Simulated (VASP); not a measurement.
Input of a VASP 6.6.1 run:

The input INCAR:

```
ALGO = Normal ; EDIFF = 1E-6
ENCUT = 520 ; GGA = PE
ISIF = 2 ; ISMEAR = -1
LASPH = True ; LCHARG = False
LREAL = False ; LWAVE = False
NBANDS = 13 ; NELM = 80
PREC = Accurate ; SIGMA = 0.03
```

File KPOINTS:

```
k-points
0
Gamma
  12 12 12
```

POSCAR

```
Mo
1.0
    2.5873952999      0.0000000000      0.0000000000
    0.0000000000      2.5873952999      0.0000000000
    0.0000000000      0.0000000000      2.5873952999
Mo
1
Direct
    0.0000000000      0.0000000000      0.0000000000
```

Potentials or basis: VASP PAW PBE potentials, release 64 (Mo_sv).

Command:

```sh
$ cat potpaw_PBE.64/Mo_sv/POTCAR > POTCAR
$ mpirun -np 1 vasp_std > vasp.out
```

Q: Predict the pressure.

A: 4.6 GPa.

Q: Predict the band gap on the k mesh.

A: Zero (band 7 reaches 12.28 eV, above the bottom of band 8 at 10.06 eV).

The PBE single point behind this took 16 s (wall time) on one MPI rank of Intel Xeon 8259CL. The host was shared, so the time is rough.
